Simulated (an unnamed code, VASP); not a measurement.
As3Se: VASP beside the unnamed code

```xyz
4
Lattice="4.8102 0.0000 0.0000 0.0000 4.8102 0.0000 0.0000 0.0000 3.3669" Properties=species:S:1:pos:R:3 pbc="T T T"
As    0.0000    2.4051    1.6834
As    2.4051    0.0000    1.6834
As    2.4051    2.4051    0.0000
Se    0.0000    0.0000    0.0000
```

Change from the starting cell: species swapped into the SnPd3 type (P4/mmm, No. 123).

Alike in both runs: functional PBE; k mesh 4 × 4 × 5; occupations gaussian, width 0.2 eV; no spin polarisation.

The unnamed code relaxed the structure, and its values are those at the end. VASP's run is a single point on that final structure, the one shown.

|  | VASP | unnamed code |
| --- | --- | --- |
| version | VASP 6.6.1 | unnamed code |
| potentials or method | VASP PAW PBE potentials, release 64 (As, Se), cutoff 500 eV | scalar-relativistic, plane waves, PAW |
| valence electrons in the cell | 21 | 61 |

|  | VASP | unnamed code | unnamed code less VASP |
| --- | --- | --- | --- |
| gap on the k mesh at the Fermi level (eV) | none | none | - |
| pressure (GPa) | 0.2 | 0.2 | -0.04 |

A gap of «none» marks a metal or a gap that the smearing closes. VASP's potentials hold 21 valence electrons a cell and the unnamed code's 61, so a difference there can come from the potentials and not from the codes.

The k mesh is coarse, so the values compare programs but aren't converged.

Cost of the runs:

|  | VASP | unnamed code |
| --- | --- | --- |
| wall time | not given | 58 s |
| run on | 1 core | 1 thread |
| processor | Intel Xeon 6975P-C (Granite Rapids) | AMD EPYC 7571 |
| launch command | `mpirun -np 1 vasp_std > vasp.out` | `dft run input.yaml --threads 1 --pin off --max-ram 2560MiB --backend cpu --events-out ev --progress --plain --runs-dir out` |

Each run was timed once on a host shared with other jobs, which can slow it. The unnamed code's time covers its whole relaxation, of 7 steps. The unnamed code was a development build.
